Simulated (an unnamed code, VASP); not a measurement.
## One calculation of CrSO, two programs

```
CELL_PARAMETERS angstrom
2.92442 0.00000 0.00000
-1.46221 2.53262 0.00000
0.00000 0.00000 29.04411
ATOMIC_POSITIONS crystal
Cr 0.00000 0.00000 0.31764
O 0.33333 0.66667 0.34805
S 0.66667 0.33333 0.26393
```

Alike in both runs: task single point; functional r2SCAN; k mesh 12 × 12 × 1; occupations fermi-dirac, width 0.02 eV; no spin polarisation.

|  | VASP | unnamed code |
| --- | --- | --- |
| version | VASP 6.6.1 | unnamed code |
| potentials or method | VASP PAW PBE potentials, release 64 (Cr_sv, O, S) | plane waves, PAW |
| plane-wave cutoff (eV) | 580 | 500 |
| valence electrons in the cell | 26 | 26 |

|  | VASP | unnamed code | unnamed code less VASP |
| --- | --- | --- | --- |
| rms of the force components (eV/Å) | 0.019 | 0.000 | -0.0187 |

VASP's potentials were made for PBE, not for r2SCAN. Atom by atom the forces differ by 0.019 eV/Å (rms over components).

How long it took:

- unnamed code: 12 s of wall time on 2 threads of an AMD EPYC 7R43 (Zen 3), started by `dft run input.yaml --threads 2 --pin off --max-ram 2764MiB --backend cpu --events-out ev --progress --plain --runs-dir out`.

Each time is that of a single run on a host shared with other jobs, which can slow it. A run may also have computed things that aren't shown. The unnamed code was a development build.
